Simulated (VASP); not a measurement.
# Te2Mo in VASP: notebook

The runs below take Te2Mo through single point, with PBE+D3(BJ).

All numbers are computed with VASP 6.6.1; they aren't measurements. Logs are shortened: lines on timing, memory, paths and dates and some standing lists are left out, and cuts for length are marked.

## (1) The cell of the first run

The cell holds a slab with vacuum, 3 atoms: a = 3.505 Å, b = 3.505 Å, c = 32.000 Å, α = 90.00°, β = 90.00°, γ = 120.00°.

## (2) Single point, PBE+D3(BJ)

Input file INCAR:

```
  PREC = Accurate
  ENCUT = 400
  EDIFF = 1E-6
  ISMEAR = 0
  SIGMA = 0.02
  LREAL = F
  LASPH = T
  NELM = 120
  ALGO = Normal
  ISIF = 2
  LWAVE = F
  LCHARG = F
  LDIPOL = T
  IDIPOL = 3
  DIPOL = 0.5 0.5 0.500
  GGA = PE
  IVDW = 12
  NBANDS = 20
  GGA_COMPAT = F
  NELMDL = -8
```

Input file KPOINTS:

```
regular mesh
0
Gamma
  9 9 1
```

Input file POSCAR:

```
Te2Mo
1.0
    3.5045968316      0.0000000000      0.0000000000
   -1.7522984158      3.0350698862      0.0000000000
    0.0000000000      0.0000000000     32.0000000000
Mo Te
1 2
Direct
    0.0000000000      0.0000000000      0.5000000000
    0.3333333333      0.6666666667      0.5567689754
    0.3333333333      0.6666666667      0.4432310246
```

Potentials or basis: VASP PAW PBE potentials, release 64 (Mo_sv, Te).

Started as:

```console
> cat potpaw_PBE.64/Mo_sv/POTCAR potpaw_PBE.64/Te/POTCAR > POTCAR
> mpirun -np 1 vasp_std > vasp.out
```

OUTCAR:

```text
PREC = Accurate
   ENCUT = 400
   EDIFF = 1E-6
   ISMEAR = 0
   LREAL = F
   LASPH = T
   NELM = 120
   ISIF = 2
   GGA = PE
   IVDW = 12
   NELMDL = -8
 IVDW          = 12

 ion  position               nearest neighbor table
   1  0.000  0.000  0.500-   2 2.72   3 2.72   2 2.72   3 2.72   2 2.72   3 2.72
   2  0.333  0.667  0.557-   1 2.72   1 2.72   1 2.72   3 3.63
   3  0.333  0.667  0.443-   1 2.72   1 2.72   1 2.72   2 3.63

  LATTYP: Found a hexagonal cell.
 ALAT       =     3.5045968316
 C/A-ratio  =     9.1308648434

  Lattice vectors:

 A1 = (   3.5045968316,   0.0000000000,   0.0000000000)
 A2 = (  -1.7522984158,   3.0350698862,   0.0000000000)
 A3 = (   0.0000000000,   0.0000000000,  32.0000000000)

Analysis of symmetry for initial positions (statically):
=====================================================================
 Subroutine PRICEL returns:
 Original cell was already a primitive cell.

 Routine SETGRP: Setting up the symmetry group for a
 hexagonal supercell.

 Subroutine GETGRP returns: Found 12 space group operations
 (whereof 12 operations were pure point group operations)
 out of a pool of 24 trial point group operations.

The static configuration has the point symmetry D_3h.

Analysis of symmetry for dynamics (positions and initial velocities):
=====================================================================
 Subroutine PRICEL returns:
 Original cell was already a primitive cell.

 Routine SETGRP: Setting up the symmetry group for a
 hexagonal supercell.

 Subroutine GETGRP returns: Found 12 space group operations
 (whereof 12 operations were pure point group operations)
 out of a pool of 24 trial point group operations.

The dynamic configuration has the point symmetry D_3h.

 Subroutine INISYM returns: Found 12 space group operations
 (whereof 12 operations are pure point group operations),
 and found     1 'primitive' translations

----------------------------------------------------------------------------------------

                                     Primitive cell

  volume of cell :     340.3743

  direct lattice vectors                    reciprocal lattice vectors
     3.504596832  0.000000000  0.000000000     0.285339526  0.164740852  0.000000000
    -1.752298416  3.035069886  0.000000000     0.000000000  0.329481705  0.000000000
     0.000000000  0.000000000 32.000000000     0.000000000  0.000000000  0.031250000

  length of vectors
     3.504596832  3.504596832 32.000000000     0.329481705  0.329481705  0.031250000

  position of ions in fractional coordinates (direct lattice)
     0.000000000  0.000000000  0.500000000
     0.333333333  0.666666667  0.556768975
     0.333333333  0.666666667  0.443231025

  ion indices of the primitive-cell ions
   primitive index   ion index
                 1           1
                 2           2
                 3           3

----------------------------------------------------------------------------------------

 KPOINTS: regular mesh

Automatic generation of k-mesh.
 Grid dimensions read from file:
 generate k-points for:    9    9    1

 Generating k-lattice:

  Cartesian coordinates                     Fractional coordinates (reciprocal lattice)
     0.031704392  0.018304539  0.000000000     0.111111111  0.000000000  0.000000000
     0.000000000  0.036609078  0.000000000     0.000000000  0.111111111  0.000000000
     0.000000000  0.000000000  0.031250000     0.000000000  0.000000000  1.000000000

  Length of vectors
     0.036609078  0.036609078  0.031250000

  Shift w.r.t. Gamma in fractional coordinates (k-lattice)
     0.000000000  0.000000000  0.000000000

 Subroutine IBZKPT returns following result:
 ===========================================

 Found     12 irreducible k-points:

 Following reciprocal coordinates:
            Coordinates               Weight
  0.000000  0.000000  0.000000      1.000000
  0.111111 -0.000000  0.000000      6.000000
  0.222222  0.000000  0.000000      6.000000
  0.333333 -0.000000  0.000000      6.000000
  0.444444  0.000000  0.000000      6.000000
  0.111111  0.111111  0.000000      6.000000
  0.222222  0.111111  0.000000     12.000000
  0.333333  0.111111  0.000000     12.000000
  0.444444  0.111111  0.000000      6.000000
  0.222222  0.222222  0.000000      6.000000
  0.333333  0.222222  0.000000     12.000000
  0.333333  0.333333  0.000000      2.000000
   k-points           NKPTS =     12   k-points in BZ     NKDIM =     12   number of bands    NBANDS=     20
   number of dos      NEDOS =    301   number of ions     NIONS =      3
   total plane-waves  NPLWV = 120960
   dimension x,y,z NGX =    24 NGY =   24 NGZ =  210
   dimension x,y,z NGXF=    48 NGYF=   48 NGZF=  420
   ions per type =               1   2
   NGX,Y,Z   is equivalent  to a cutoff of  11.38, 11.38, 10.91 a.u.
   NGXF,Y,Z  is equivalent  to a cutoff of  22.77, 22.77, 21.82 a.u.
 SYSTEM =  unknown system
   PREC   = accura    normal or accurate (medium, high low for compatibility)
   ISTART =      0    job   : 0-new  1-cont  2-samecut
   ICHARG =      2    charge: 1-file 2-atom 10-const
   ISPIN  =      1    spin polarized calculation?
   LNONCOLLINEAR =      F non collinear calculations
   LSORBIT =      F    spin-orbit coupling
   LASPH  =      T    aspherical Exc in radial PAW
   ENCUT  =  400.0 eV  29.40 Ry    5.42 a.u.   5.72  5.72 52.18*2*pi/ulx,y,z
   NELM   =    120;   NELMIN=  2; NELMDL= -8     # of ELM steps
   EDIFF  = 0.1E-05   stopping-criterion for ELM
   LREAL  =      F    real-space projection
   EDIFFG = 0.1E-04   stopping-criterion for IOM
   NSW    =      0    number of steps for IOM
   IBRION =     -1    ionic relax: 0-MD 1-quasi-New 2-CG
   NFREE  =      0    steps in history (QN), initial steepest desc. (CG)
   ISIF   =      2    stress and relaxation
   ISYM   =      2    0-nonsym 1-usesym 2-fastsym
   POTIM  = 0.5000    time-step for ionic-motion
   TEBEG  =    0.0;   TEEND  =   0.0 temperature during run
   PSTRESS=    0.0 pullay stress
   NELECT =      26.0000    total number of electrons
   NUPDOWN=      -1.0000    fix difference up-down
   EMIN   =  10.00;   EMAX   =-10.00  energy-range for DOS
   EFERMI =   0.00;   METHOD = LEGACY
   ISMEAR =     0;   SIGMA  =   0.02  broadening in eV -4-tet -1-fermi 0-gaus
   EFERMI_NEDOS =   21; number of points for ismear=-14 and -15
   IALGO  =     38    algorithm
   IMIX   =      4    mixing-type and parameters
     AMIX     =   0.40;   BMIX     =  1.00
     AMIX_MAG =   1.60;   BMIX_MAG =  1.00
  volume/ion in A,a.u.               =     113.46       765.65
  Fermi-wavevector in a.u.,A,eV,Ry     =   0.694620  1.312641  6.564762  0.482496
  Thomas-Fermi vector in A             =   1.777164
   LORBIT       =      0    0 simple, 1 ext, 2 COOP (PROOUT), +10 PAW based schemes
   GGA     = PE    functional components
   LHFCALC =     F    Hartree Fock is set to
   AEXX    =    0.0000 exact exchange contribution
   IVDW    =    12    specifies the selected vdW correction
   LEPSILON=     F    determine dielectric tensor
   LRPA    =     F    only Hartree local field effects (RPA)
 non-spin polarized calculation
 Gauss-broadening in eV      SIGMA  =   0.02
  energy-cutoff  :      400.00
  volume of cell :      340.37
 maximum number of plane-waves:      6209
 NGX is ok and might be reduce to    24
   NGX = 11   NGY = 11   NGZ =105

 dipolmoment           0.000000      0.000000      0.000000 electrons x Angstroem

 number of electron      26.0000011 magnetization

 dipolmoment           0.000000      0.000000     -0.000000 electrons x Angstroem

 Free energy of the ion-electron system (eV)
  ---------------------------------------------------
  ext. energy  EPLUGINS =         0.00000000
  ---------------------------------------------------
  free energy    TOTEN  =       -18.00701833 eV

  energy without entropy =      -18.00701833  energy(sigma->0) =      -18.00701833

 E-fermi :  -1.9067     XC(G=0):  -2.6711

 val. band max:       -2.0115190428   @ k =   0.3333   0.3333   0.0000
 cond. band min:      -0.8246680649   @ k =   0.3333   0.3333   0.0000
 fundamental gap:      1.1868509779
 Fermi energy:        -1.9066937794

 k-point     1 :       0.0000    0.0000    0.0000
  band No.  band energies     occupation
      1     -62.6616      2.00000
      2     -36.8406      2.00000
      3     -36.6977      2.00000
      4     -36.6977      2.00000
      5     -14.7129      2.00000
      6     -13.7822      2.00000
[... 12 lines left out ...]
     19       2.3964      0.00000
     20       2.8717      0.00000

 k-point     2 :       0.1111   -0.0000    0.0000
  band No.  band energies     occupation
      1     -62.6604      2.00000
      2     -36.8371      2.00000
      3     -36.7136      2.00000
      4     -36.7014      2.00000
      5     -14.5377      2.00000
      6     -13.6590      2.00000
[... 12 lines left out ...]
     19       2.6074      0.00000
     20       3.0774      0.00000

 k-point     3 :       0.2222    0.0000    0.0000
  band No.  band energies     occupation
      1     -62.6573      2.00000
      2     -36.8283      2.00000
      3     -36.7536      2.00000
      4     -36.7108      2.00000
      5     -14.0418      2.00000
      6     -13.3118      2.00000
[... 12 lines left out ...]
     19       3.2065      0.00000
     20       3.6729      0.00000

 k-point     4 :       0.3333   -0.0000    0.0000
  band No.  band energies     occupation
      1     -62.6539      2.00000
      2     -36.8182      2.00000
      3     -36.7985      2.00000
      4     -36.7214      2.00000
      5     -13.3383      2.00000
      6     -12.8293      2.00000
[... 153 lines left out ...]
 k-point    11 :       0.3333    0.2222    0.0000
  band No.  band energies     occupation
      1     -62.6506      2.00000
      2     -36.8119      2.00000
      3     -36.8088      2.00000
      4     -36.7601      2.00000
      5     -12.4834      2.00000
      6     -12.2485      2.00000
[... 12 lines left out ...]
     19       4.3336      0.00000
     20       4.9707      0.00000

 k-point    12 :       0.3333    0.3333    0.0000
  band No.  band energies     occupation
      1     -62.6500      2.00000
      2     -36.8071      2.00000
      3     -36.7992      2.00000
      4     -36.7825      2.00000
      5     -12.3041      2.00000
      6     -12.1226      2.00000
[... 12 lines left out ...]
     19       3.1238      0.00000
     20       5.2842      0.00000

------------------------ aborting loop because EDIFF is reached ----------------------------------------

 vacuum level on the upper side and lower side of the slab       (xc-potential included)        -0.009        -0.009

 Edisp (eV)   -1.20153

 E8    (eV) :    -0.5849

  FORCE on cell =-STRESS in cart. coord.  units (eV):
  Direction    XX          YY          ZZ          XY          YZ          ZX
  --------------------------------------------------------------------------------------
  -------------------------------------------------------------------------------------
  Total      -0.10769    -0.10769    -0.05505     0.00000     0.00000    -0.00000
  in kB      -0.50690    -0.50690    -0.25913     0.00000     0.00000    -0.00000
  external pressure =       -0.42 kB  Pullay stress =        0.00 kB

 VOLUME and BASIS-vectors are now :
 -----------------------------------------------------------------------------
  energy-cutoff  :      400.00
  volume of cell :      340.37
      direct lattice vectors                 reciprocal lattice vectors
     3.504596832  0.000000000  0.000000000     0.285339526  0.164740852  0.000000000
    -1.752298416  3.035069886  0.000000000     0.000000000  0.329481705  0.000000000
     0.000000000  0.000000000 32.000000000     0.000000000  0.000000000  0.031250000

 POSITION                                       TOTAL-FORCE (eV/Angst)
 -----------------------------------------------------------------------------------
      0.00000      0.00000     16.00000         0.000000      0.000000      0.000000
     -0.00000      2.02338     17.81661        -0.000000     -0.000000      0.015898
     -0.00000      2.02338     14.18339        -0.000000      0.000000     -0.015898
 -----------------------------------------------------------------------------------
    total drift:                                0.000000     -0.000000     -0.000000

  FREE ENERGIE OF THE ION-ELECTRON SYSTEM (eV)
  ---------------------------------------------------
  free  energy   TOTEN  =       -19.2085446933 eV

  energy  without entropy=      -19.2085446933  energy(sigma->0) =      -19.20854469

 vacuum level on the upper side and lower side of the slab         2.819         2.819
```

Run time: 2.9 min. Hardware: 1 thread of Intel Xeon 8259CL, shared host; peak memory 0.35 GiB.

Results:

| Item | Value |
| --- | --- |
| Free energy | -19.2085 eV |
| Largest force | 0.016 eV/Å |
| Band gap on the k mesh | 1.19 eV, direct |
| Dispersion energy per atom | -0.401 eV |

Forces in eV/Å, atoms in the order of the input:
```
Mo   0.000  0.000  0.000
Te   0.000  0.000  0.016
Te   0.000  0.000 -0.016
```

Caveat: spin-orbit coupling is left out, which moves the levels of the heavy elements.

## (3) Single point, PBE+D3(BJ)

Input file INCAR:

```
SYSTEM = Te2Mo
PREC = Accurate
ENCUT = 400
EDIFF = 1E-6
ISMEAR = 0
SIGMA = 0.02
LREAL = .FALSE.
LASPH = .TRUE.
NELM = 120
ALGO = Normal
ISIF = 2
LWAVE = .FALSE.
LCHARG = .FALSE.
LDIPOL = .TRUE.
IDIPOL = 3
DIPOL = 0.5 0.5 0.500
GGA = PE
IVDW = 12
NBANDS = 20
GGA_COMPAT = .FALSE.
NELMDL = -8
```

Input file KPOINTS:

```
regular mesh
0
G
  9 9 1
  0 0 0
```

POSCAR is that of step 2.

Potentials or basis: VASP PAW PBE potentials, release 64 (Mo_sv, Te).

Started as:

```console
> cat potpaw_PBE.64/Mo_sv/POTCAR potpaw_PBE.64/Te/POTCAR > POTCAR
> mpirun -np 1 vasp_std > vasp.out
```

It took 2.8 min on 1 thread of Intel Xeon 8259CL, shared host; peak memory 0.35 GiB.

Results (log left out):

* Free energy: -19.2085 eV
* Largest force: 0.016 eV/Å
* Band gap on the k mesh: 1.19 eV, direct
* Dispersion energy per atom: -0.401 eV

Forces in eV/Å, atoms in the order of the input:
```
Mo   0.000  0.000  0.000
Te   0.000  0.000  0.016
Te   0.000  0.000 -0.016
```

Levels at points of the mesh, in eV from the valence-band top:
| k point | band 9 | band 10 | band 11 | band 12 | band 13 | band 14 | band 15 | band 16 | band 17 | band 18 |
| --- | --- | --- | --- | --- | --- | --- | --- | --- | --- | --- |
| (0.00, 0.00, 0.00) | -1.60 | -1.60 | -0.82 | -0.82 | -0.57 | 3.20 | 3.20 | 3.48 | 3.48 | 4.16 |

Caveat: spin-orbit coupling is left out, which moves the levels of the heavy elements.

## (4) Single point, PBE+D3(BJ)

This run uses another cell than the first one, of 131.70 Å³/atom, 1.161 times its volume.

Input file INCAR:

```
SYSTEM = Te2Mo
  PREC = Accurate
  ENCUT = 400
  EDIFF = 1E-6
  ISMEAR = 0
  SIGMA = 0.1
  LREAL = .FALSE.
  LASPH = .TRUE.
  NELM = 120
  ALGO = Normal
  ISIF = 2
  LWAVE = .FALSE.
  LCHARG = .FALSE.
  LDIPOL = .TRUE.
  IDIPOL = 3
  DIPOL = 0.5 0.5 0.500
  GGA = PE
  IVDW = 12
  NBANDS = 20
  GGA_COMPAT = .FALSE.
  NELMDL = -8
```

Input file KPOINTS:

```
regular mesh
0
G
  6 6 1
  0 0 0
```

Input file POSCAR:

```
Te2Mo
1.0
    3.7758142400      0.0000000000      0.0000000000
   -1.8879071200      3.2699510518      0.0000000000
    0.0000000000      0.0000000000     32.0000000000
Mo Te
1 2
Direct
    0.0000000000      0.0000000000      0.5000000000
    0.3333333333      0.6666666667      0.5553877608
    0.3333333333      0.6666666667      0.4446122392
```

Started as:

```console
> cat potpaw_PBE.64/Mo_sv/POTCAR potpaw_PBE.64/Te/POTCAR > POTCAR
> mpirun -np 1 vasp_std > vasp.out
```

Run time: 1.8 min. Hardware: 1 thread of AMD EPYC 9R45 (Zen 5), shared host; peak memory 0.38 GiB.

The run converged. Its results:

```yaml
Free_energy: -18.9563 eV
Largest_force: 0.530 eV/Å
Band_gap_on_the_k_mesh: 0.67 eV, indirect (least direct gap 0.72 eV)
Dispersion_energy_per_atom: -0.398 eV
```

Forces on the atoms (eV/Å):
```
Mo   0.000  0.000  0.000
Te   0.000  0.000 -0.530
Te   0.000  0.000  0.530
```

Levels at points of the mesh, in eV from the valence-band top:
| k point | band 11 | band 12 | band 13 | band 14 | band 15 | band 16 |
| --- | --- | --- | --- | --- | --- | --- |
| (0.00, 0.00, 0.00) | -1.02 | -1.02 | 0.00 | 2.50 | 2.50 | 2.76 |
| (0.50, 0.00, 0.00) | -1.18 | -0.70 | -0.50 | 1.04 | 1.33 | 3.00 |

Caveat: spin-orbit coupling is left out, which moves the levels of the heavy elements.
